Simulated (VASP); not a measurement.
Set up this calculation in VASP 6.6.1, as the native input.

```yaml
Task: relaxation of cell and atoms
Functional: HF
Potentials_or_basis: VASP PAW PBE potentials, release 64 (Mn_pv, O)
Cutoff: 600 eV
k_mesh: 5 × 5 × 5
Occupations: fermi-dirac, width 0.05 eV
Spin: collinear spin, ferromagnetic start
Starting_moments: "[4.0, 0.0] μB"
Dipole_correction: no
Grid_for_exact_exchange_PRECFOCK: Normal
Further_INCAR_settings: ALGO = Normal; EDIFF = 1e-07; IBRION = 2; EDIFFG = -0.01; NSW = 60; ISIF = 3
Share_of_exact_exchange: 1
```

Crystal: MnO.

```
Mn O
1.0
     0.00000    2.22391    2.22391
     2.22391    0.00000    2.22391
     2.22391    2.22391    0.00000
Mn O
1 1
Direct
  0.00000 0.00000 0.00000
  0.50000 0.50000 0.50000
```

One way to write it, as run:

POSCAR

```
MnO
1.0
    0.0000000000      2.2239077028      2.2239077028
    2.2239077028      0.0000000000      2.2239077028
    2.2239077028      2.2239077028      0.0000000000
Mn O
1 1
Direct
    0.0000000000      0.0000000000      0.0000000000
    0.5000000000      0.5000000000      0.5000000000
```

INCAR.step1

```
SYSTEM = MnO
ALGO = Normal ; EDIFF = 1E-5
ENCUT = 600 ; GGA = PE
ISMEAR = -1 ; ISPIN = 2
KPAR = 4 ; LASPH = .True.
LCHARG = .False. ; LMAXMIX = 4
LORBIT = 11 ; LREAL = .False.
LWAVE = .True. ; MAGMOM = 4 0
NBANDS = 20 ; NELM = 150
PREC = Accurate ; SIGMA = 0.05
```

INCAR.step2

```
SYSTEM = MnO
AEXX = 1.0 ; AGGAC = 0.0
ALDAC = 0.0 ; ALGO = Normal
EDIFF = 1E-7 ; EDIFFG = -0.01
ENCUT = 600 ; GGA = PE
IBRION = 2 ; ISIF = 3
ISMEAR = -1 ; ISPIN = 2
ISTART = 1 ; KPAR = 4
LASPH = .True. ; LCHARG = .False.
LHFCALC = .True. ; LMAXMIX = 4
LORBIT = 11 ; LREAL = .False.
LWAVE = .False. ; MAGMOM = 4 0
NELM = 150 ; NSW = 60
PREC = Accurate ; PRECFOCK = Normal
SIGMA = 0.05
```

KPOINTS

```
k-points
0
Gamma
  5 5 5
  0 0 0
```

Potentials or basis: VASP PAW PBE potentials, release 64 (Mn_pv, O).

Launch:

```sh
$ cat potpaw_PBE.64/Mn_pv/POTCAR potpaw_PBE.64/O/POTCAR > POTCAR
$ cp INCAR.step1 INCAR
$ mpirun -np 4 vasp_std > vasp.out
$ cp INCAR.step2 INCAR
$ mpirun -np 4 vasp_std > vasp.out
```

Results of the run:

```json
{
  "Relaxed volume": "11.55 Å³/atom",
  "Relaxed cell": "a = 3.197 Å, b = 3.197 Å, c = 3.197 Å, α = 60.00°, β = 60.00°, γ = 60.00°",
  "Space group after relaxing (to 0.1 Å)": "Fm-3m (No. 225)",
  "Energy gained by relaxing": "14.1 meV/atom",
  "Ionic steps": "3",
  "Pressure after relaxing": "0.0 GPa",
  "Band gap on the k mesh": "10.98 eV (least direct gap 12.21 eV)",
  "Net moment": "5.00 μB per cell",
  "Site moments": "Mn +4.73; O +0.12 μB",
  "Valence electrons inside the program's atomic spheres": "Mn 11.24; O 5.14"
}
```

Caveat: the k points lie up to 0.48 Å⁻¹ apart in the final cell; the PAW data sets were made with another functional, which shifts forces and pressure a little; an odd mesh through Γ misses points on the zone boundary, where band edges can lie; a cell with one magnetic atom can't hold antiferromagnetic order, which such compounds often take.

Run time: 40 min on 4 MPI ranks on Oxide Virtual Turin-like Processor (shared host), peak memory 0.16 GiB a rank.
